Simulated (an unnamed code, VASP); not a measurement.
One calculation of WS2, two programs

```xyz
3
Lattice="3.1524 0.0000 0.0000 -1.5762 2.7301 0.0000 0.0000 0.0000 24.5400" Properties=species:S:1:pos:R:3 pbc="T T T"
S     1.5762    0.9100    7.6429
S     1.5762    0.9100   10.7624
W     0.0000    1.8201    9.2049
```

Alike in both runs: task single point; functional PBEsol; dispersion D3(BJ); k mesh 12 × 12 × 1; occupations gaussian, width 0.04 eV; no spin polarisation.

```csv
,VASP,unnamed code
version,VASP 6.6.1,unnamed code
potentials or method,"VASP PAW PBE potentials, release 64 (S, W_sv), cutoff 400 eV","scalar-relativistic, plane waves, PAW"
valence electrons in the cell,26,26
```

|  | VASP | unnamed code | unnamed code less VASP |
| --- | --- | --- | --- |
| gap on the k mesh at the Fermi level (eV) | 1.90 | 1.89 | -0.005 |
| least direct gap on the mesh (eV) | 1.90 | 1.89 | -0.005 |
| rms of the force components (eV/Å) | 0.044 | 0.037 | -0.0068 |

VASP's potentials were made for PBE, not for PBEsol.

Neither program's run includes spin-orbit coupling.

Cost of the runs:

- unnamed code: 3.5 s of wall time on 2 threads of an Intel Xeon Platinum 8488C (Sapphire Rapids), started by `dft run input.yaml --threads 2 --pin off --max-ram 5120MiB --backend cpu --events-out ev --progress --plain --runs-dir out`.

Each time is that of a single run on a shared host, so it is rough. A time includes anything else that the run computed. The unnamed code was a development build. These times show the scale of the cost.
